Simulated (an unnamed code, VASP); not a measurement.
**BaTiO3 in VASP and in the unnamed code**

Contents of POSCAR:

```
BaTiO3
1.0
    4.0764057548      0.0000000000      0.0000000000
    0.0000000000      2.9016071975      2.9100453728
    0.0000000000     -2.9016071975      2.9100453728
Ba Ti O
1 1 3
Direct
    0.0000000000      0.0000000000      0.0000000000
    0.5000000000      0.5124000000      0.5124000000
    0.0000000000      0.4874000000      0.4874000000
    0.5000000000      0.5052400000      0.9918400000
    0.5000000000      0.9918400000      0.5052400000
```

Contents of INCAR.step1:

```
SYSTEM = BaTiO3
  PREC = Accurate
  ENCUT = 520
  ISMEAR = 0
  SIGMA = 0.01
  LREAL = .False.
  LASPH = .True.
  NELM = 80
  NBANDS = 28
  GGA = PE
  ALGO = Normal
  EDIFF = 1E-4
  LWAVE = .True.
  LCHARG = .False.
```

The input INCAR.step2:

```
SYSTEM = BaTiO3
  PREC = Accurate
  ENCUT = 520
  EDIFF = 1E-6
  ISMEAR = 0
  SIGMA = 0.01
  LREAL = .False.
  LASPH = .True.
  NELM = 80
  ALGO = Normal
  ISIF = 2
  LWAVE = .False.
  LCHARG = .True.
  METAGGA = R2SCAN
  LMIXTAU = .True.
  LELF = .True.
  LVHAR = .True.
  NBANDS = 28
  ISTART = 1
```

KPOINTS

```
Automatic mesh
0
Gamma
  6 6 6
  0 0 0
```

Input for the unnamed code:

```yaml
crystal:
  lattice:
    - [4.076405754813026, 0.0, 0.0]
    - [0.0, 2.901607197548381, 2.9100453728029807]
    - [0.0, -2.901607197548381, 2.9100453728029807]
  atoms:
    - { symbol: Ba, position: [0.0, 0.0, 0.0] }
    - { symbol: Ti, position: [0.5, 0.5124, 0.5124] }
    - { symbol: O, position: [0.0, 0.4874, 0.4874] }
    - { symbol: O, position: [0.5, 0.50524, 0.99184] }
    - { symbol: O, position: [0.5, 0.99184, 0.50524] }
basis:
  ecutwfc: 600.0
kpoints:
  mp_grid:
    grid: [6, 6, 6]
hamiltonian:
  xc: r2scan
  pseudopotentials:
    kind: paw
scf:
  occupations:
    method: fixed
output:
  stress: true
```

Alike in both runs: task single point; functional r2SCAN; k mesh 6 × 6 × 6; no spin polarisation.

|  | VASP | unnamed code |
| --- | --- | --- |
| version | VASP 6.6.1 | unnamed code |
| potentials or method | VASP PAW PBE potentials, release 64 (Ba_sv, Ti_sv, O), cutoff 520 eV | plane waves, PAW |
| occupations | gaussian, width 0.01 eV | fixed |
| valence electrons in the cell | 40 | 40 |

The unnamed code gave:

| Quantity | Value |
| --- | --- |
| pressure (GPa) | -11.1 |
| traceless stress, the component that is largest in VASP (GPa) | -0.34 |

Question: Which values does VASP return?

Answer: Pressure (GPa): -9.5; traceless stress, the component that is largest in VASP (GPa): -0.34.

VASP's potentials were made for PBE, not for r2SCAN.

Neither program's run includes spin-orbit coupling.
